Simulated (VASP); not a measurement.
# TeRu (Fm-3m) in VASP: single point with PBE

Aim: the single point of TeRu with PBE.

All numbers are computed with VASP 6.6.1; they aren't measurements. Logs are shortened: lines on timing, memory, paths and dates and some standing lists are left out, and cuts for length are marked.

### Step 1. The cell of the first run

Symmetry: Fm-3m, No. 225, cubic system. Conventional cell: a = 5.738 Å, b = 5.738 Å, c = 5.738 Å, α = 90.00°, β = 90.00°, γ = 90.00°. Ru (site symmetry m-3m) has 6 Te at 2.87 Å within 3.8 Å. Te (site symmetry m-3m) has 6 Ru at 2.87 Å within 3.8 Å.

### Step 2. Single point, PBE

File INCAR:

```
ALGO = Normal ; EDIFF = 1E-6
ENCUT = 500 ; GGA = PE
GGA_COMPAT = False ; ISIF = 2
ISMEAR = -1 ; LASPH = True
LCHARG = False ; LREAL = False
LWAVE = False ; NBANDS = 17
NELM = 120 ; PREC = Accurate
SIGMA = 0.05
```

File KPOINTS:

```
k-points
0
Gamma
  8 8 8
```

File POSCAR:

```
TeRu
1.0
    0.0000000000      2.8688747200      2.8688747200
    2.8688747200      0.0000000000      2.8688747200
    2.8688747200      2.8688747200      0.0000000000
Ru Te
1 1
Direct
    0.5000000000      0.5000000000      0.5000000000
    0.0000000000      0.0000000000      0.0000000000
```

Potentials or basis: VASP PAW PBE potentials, release 64 (Ru_pv, Te).

Started as:

```
$ cat potpaw_PBE.64/Ru_pv/POTCAR potpaw_PBE.64/Te/POTCAR > POTCAR
$ mpirun -np 1 vasp_std > vasp.out
```

OUTCAR:

```text
EDIFF = 1E-6
   ENCUT = 500
   GGA = PE
   ISIF = 2
   ISMEAR = -1
   LASPH = True
   LREAL = False
   NELM = 120
   PREC = Accurate

 ion  position               nearest neighbor table
   1  0.500  0.500  0.500-   2 2.87   2 2.87   2 2.87   2 2.87   2 2.87   2 2.87
   2  0.000  0.000  0.000-   1 2.87   1 2.87   1 2.87   1 2.87   1 2.87   1 2.87

  LATTYP: Found a face centered cubic cell.
 ALAT       =     5.7377494400

  Lattice vectors:

 A1 = (   0.0000000000,   2.8688747200,   2.8688747200)
 A2 = (   2.8688747200,   0.0000000000,   2.8688747200)
 A3 = (   2.8688747200,   2.8688747200,   0.0000000000)

Analysis of symmetry for initial positions (statically):
=====================================================================
 Subroutine PRICEL returns:
 Original cell was already a primitive cell.

 Routine SETGRP: Setting up the symmetry group for a
 face centered cubic supercell.

 Subroutine GETGRP returns: Found 48 space group operations
 (whereof 48 operations were pure point group operations)
 out of a pool of 48 trial point group operations.

The static configuration has the point symmetry O_h .

Analysis of symmetry for dynamics (positions and initial velocities):
=====================================================================
 Subroutine PRICEL returns:
 Original cell was already a primitive cell.

 Routine SETGRP: Setting up the symmetry group for a
 face centered cubic supercell.

 Subroutine GETGRP returns: Found 48 space group operations
 (whereof 48 operations were pure point group operations)
 out of a pool of 48 trial point group operations.

The dynamic configuration has the point symmetry O_h .

 Subroutine INISYM returns: Found 48 space group operations
 (whereof 48 operations are pure point group operations),
 and found     1 'primitive' translations

----------------------------------------------------------------------------------------

                                     Primitive cell

  volume of cell :      47.2242

  direct lattice vectors                    reciprocal lattice vectors
     0.000000000  2.868874720  2.868874720    -0.174284362  0.174284362  0.174284362
     2.868874720  0.000000000  2.868874720     0.174284362 -0.174284362  0.174284362
     2.868874720  2.868874720  0.000000000     0.174284362  0.174284362 -0.174284362

  length of vectors
     4.057201538  4.057201538  4.057201538     0.301869370  0.301869370  0.301869370

  position of ions in fractional coordinates (direct lattice)
     0.500000000  0.500000000  0.500000000
     0.000000000  0.000000000  0.000000000

  ion indices of the primitive-cell ions
   primitive index   ion index
                 1           1
                 2           2

----------------------------------------------------------------------------------------

 KPOINTS: k-points

Automatic generation of k-mesh.
 Grid dimensions read from file:
 generate k-points for:    8    8    8

 Generating k-lattice:

  Cartesian coordinates                     Fractional coordinates (reciprocal lattice)
    -0.021785545  0.021785545  0.021785545     0.125000000  0.000000000  0.000000000
     0.021785545 -0.021785545  0.021785545     0.000000000  0.125000000  0.000000000
     0.021785545  0.021785545 -0.021785545     0.000000000  0.000000000  0.125000000

  Length of vectors
     0.037733671  0.037733671  0.037733671

  Shift w.r.t. Gamma in fractional coordinates (k-lattice)
     0.000000000  0.000000000  0.000000000

 Subroutine IBZKPT returns following result:
 ===========================================

 Found     29 irreducible k-points:

 Following reciprocal coordinates:
            Coordinates               Weight
  0.000000  0.000000  0.000000      1.000000
  0.125000  0.000000  0.000000      8.000000
  0.250000  0.000000  0.000000      8.000000
  0.375000  0.000000  0.000000      8.000000
  0.500000  0.000000  0.000000      4.000000
  0.125000  0.125000  0.000000      6.000000
[... 16 lines left out ...]
  0.500000  0.250000  0.125000     48.000000
 -0.375000  0.250000  0.125000     24.000000
 [... further k-points ...]
   k-points           NKPTS =     29   k-points in BZ     NKDIM =     29   number of bands    NBANDS=     17
   number of dos      NEDOS =    301   number of ions     NIONS =      2
   total plane-waves  NPLWV =  27000
   dimension x,y,z NGX =    30 NGY =   30 NGZ =   30
   dimension x,y,z NGXF=    60 NGYF=   60 NGZF=   60
   ions per type =               1   1
   NGX,Y,Z   is equivalent  to a cutoff of  12.29, 12.29, 12.29 a.u.
   NGXF,Y,Z  is equivalent  to a cutoff of  24.59, 24.59, 24.59 a.u.
 SYSTEM =  unknown system
   PREC   = accura    normal or accurate (medium, high low for compatibility)
   ISTART =      0    job   : 0-new  1-cont  2-samecut
   ICHARG =      2    charge: 1-file 2-atom 10-const
   ISPIN  =      1    spin polarized calculation?
   LNONCOLLINEAR =      F non collinear calculations
   LSORBIT =      F    spin-orbit coupling
   LASPH  =      T    aspherical Exc in radial PAW
   ENCUT  =  500.0 eV  36.75 Ry    6.06 a.u.   7.40  7.40  7.40*2*pi/ulx,y,z
   NELM   =    120;   NELMIN=  2; NELMDL= -5     # of ELM steps
   EDIFF  = 0.1E-05   stopping-criterion for ELM
   LREAL  =      F    real-space projection
   EDIFFG = 0.1E-04   stopping-criterion for IOM
   NSW    =      0    number of steps for IOM
   IBRION =     -1    ionic relax: 0-MD 1-quasi-New 2-CG
   NFREE  =      0    steps in history (QN), initial steepest desc. (CG)
   ISIF   =      2    stress and relaxation
   ISYM   =      2    0-nonsym 1-usesym 2-fastsym
   POTIM  = 0.5000    time-step for ionic-motion
   TEBEG  =    0.0;   TEEND  =   0.0 temperature during run
   PSTRESS=    0.0 pullay stress
   NELECT =      20.0000    total number of electrons
   NUPDOWN=      -1.0000    fix difference up-down
   EMIN   =  10.00;   EMAX   =-10.00  energy-range for DOS
   EFERMI =   0.00;   METHOD = LEGACY
   ISMEAR =    -1;   SIGMA  =   0.05  broadening in eV -4-tet -1-fermi 0-gaus
   EFERMI_NEDOS =   21; number of points for ismear=-14 and -15
   IALGO  =     38    algorithm
   IMIX   =      4    mixing-type and parameters
     AMIX     =   0.40;   BMIX     =  1.00
     AMIX_MAG =   1.60;   BMIX_MAG =  1.00
  volume/ion in A,a.u.               =      23.61       159.34
  Fermi-wavevector in a.u.,A,eV,Ry     =   1.229410  2.323247 20.564496  1.511448
  Thomas-Fermi vector in A             =   2.364298
   LORBIT       =      0    0 simple, 1 ext, 2 COOP (PROOUT), +10 PAW based schemes
   GGA     = PE    functional components
   LHFCALC =     F    Hartree Fock is set to
   AEXX    =    0.0000 exact exchange contribution
   IVDW    =     0    specifies the selected vdW correction
   LEPSILON=     F    determine dielectric tensor
   LRPA    =     F    only Hartree local field effects (RPA)
 non-spin polarized calculation
  energy-cutoff  :      500.00
  volume of cell :       47.22
 maximum number of plane-waves:      1243
 NGX is ok and might be reduce to    30

 number of electron      19.9999998 magnetization

 Free energy of the ion-electron system (eV)
  ---------------------------------------------------
  ext. energy  EPLUGINS =         0.00000000
  ---------------------------------------------------
  free energy    TOTEN  =       -11.06117133 eV

  energy without entropy =      -11.02413538  energy(sigma->0) =      -11.04265336

 E-fermi :   7.7204     XC(G=0): -10.7777

 val. band max:        7.7167551527   @ k =   0.1250   0.1250   0.0000
 cond. band min:       7.7332193148   @ k =   0.5000   0.3750   0.1250
 fundamental gap:      0.0164641621
 Fermi energy:         7.7203756725

 k-point     1 :       0.0000    0.0000    0.0000
  band No.  band energies     occupation
      1     -34.0252      2.00000
      2     -34.0252      2.00000
      3     -34.0252      2.00000
      4      -4.8676      2.00000
      5       6.4124      2.00000
      6       6.4124      2.00000
[... 9 lines left out ...]
     16      17.4054      0.00000
     17      17.4054      0.00000

 k-point     2 :       0.1250    0.0000    0.0000
  band No.  band energies     occupation
      1     -34.0268      2.00000
      2     -34.0253      2.00000
      3     -34.0253      2.00000
      4      -4.7141      2.00000
      5       5.5752      2.00000
      6       5.6760      2.00000
[... 9 lines left out ...]
     16      16.8673      0.00000
     17      17.3441      0.00000

 k-point     3 :       0.2500    0.0000    0.0000
  band No.  band energies     occupation
      1     -34.0307      2.00000
      2     -34.0255      2.00000
      3     -34.0255      2.00000
      4      -4.2953      2.00000
      5       3.9276      2.00000
      6       4.8629      2.00000
[... 9 lines left out ...]
     16      15.5437      0.00000
     17      17.6006      0.00000

 k-point     4 :       0.3750    0.0000    0.0000
  band No.  band energies     occupation
      1     -34.0346      2.00000
      2     -34.0257      2.00000
      3     -34.0257      2.00000
      4      -3.7736      2.00000
      5       2.5329      2.00000
      6       4.3427      2.00000
[... 9 lines left out ...]
     16      17.0311      0.00000
     17      18.4091      0.00000
[... 343 lines left out ...]
      1     -34.0312      2.00000
      2     -34.0279      2.00000
      3     -34.0260      2.00000
      4      -4.0204      2.00000
      5       3.3468      2.00000
      6       4.7313      2.00000
[... 9 lines left out ...]
     16      17.0586      0.00000
     17      17.4440      0.00000

 k-point    23 :       0.5000    0.2500    0.1250
  band No.  band energies     occupation
      1     -34.0335      2.00000
      2     -34.0288      2.00000
      3     -34.0265      2.00000
      4      -3.6348      2.00000
      5       2.7887      2.00000
      6       4.2088      2.00000
[... 9 lines left out ...]
     16      16.8844      0.00000
     17      18.6539      0.00000

 k-point    24 :      -0.3750    0.2500    0.1250
  band No.  band energies     occupation
      1     -34.0346      2.00000
      2     -34.0289      2.00000
      3     -34.0269      2.00000
      4      -3.4527      2.00000
      5       2.5395      2.00000
      6       3.9832      2.00000
[... 9 lines left out ...]
     16      16.6958      0.00000
     17      18.9724      0.00000

 [... further k-points ...]

------------------------ aborting loop because EDIFF is reached ----------------------------------------

  FORCE on cell =-STRESS in cart. coord.  units (eV):
  Direction    XX          YY          ZZ          XY          YZ          ZX
  --------------------------------------------------------------------------------------
  -------------------------------------------------------------------------------------
  Total       -3.9108389     -3.9108389     -3.9108389     -0.0000000     -0.0000000      0.0000000
  in kB     -132.6831463   -132.6831463   -132.6831463     -0.0000000     -0.0000000      0.0000000
  external PRESSURE =    -132.6831463 kB  Pullay stress =       0.0000000 kB

 VOLUME and BASIS-vectors are now :
 -----------------------------------------------------------------------------
  energy-cutoff  :      500.00
  volume of cell :       47.22
      direct lattice vectors                 reciprocal lattice vectors
     0.000000000  2.868874720  2.868874720    -0.174284362  0.174284362  0.174284362
     2.868874720  0.000000000  2.868874720     0.174284362 -0.174284362  0.174284362
     2.868874720  2.868874720  0.000000000     0.174284362  0.174284362 -0.174284362

 POSITION                                       TOTAL-FORCE (eV/Angst)
 -----------------------------------------------------------------------------------
      2.86887      2.86887      2.86887        -0.000000      0.000000      0.000000
      0.00000      0.00000      0.00000         0.000000     -0.000000     -0.000000
 -----------------------------------------------------------------------------------
    total drift:                                0.000000     -0.000000      0.000000

  FREE ENERGIE OF THE ION-ELECTRON SYSTEM (eV)
  ---------------------------------------------------
  free  energy   TOTEN  =       -11.0611713316 eV

  energy  without entropy=      -11.0241353821  energy(sigma->0) =      -11.04265336
```

It took 20 s on 1 thread of Intel Xeon 8481C, shared host; peak memory 0.18 GiB.

Results:

```
Free energy            : -11.0612 eV
Pressure               : -13.3 GPa
Band gap on the k mesh : zero (bands 10 and 11 overlap by 0.64 eV)
```

Caveat: the cell stands under tension; spin-orbit coupling is left out, which moves the levels of the heavy elements.
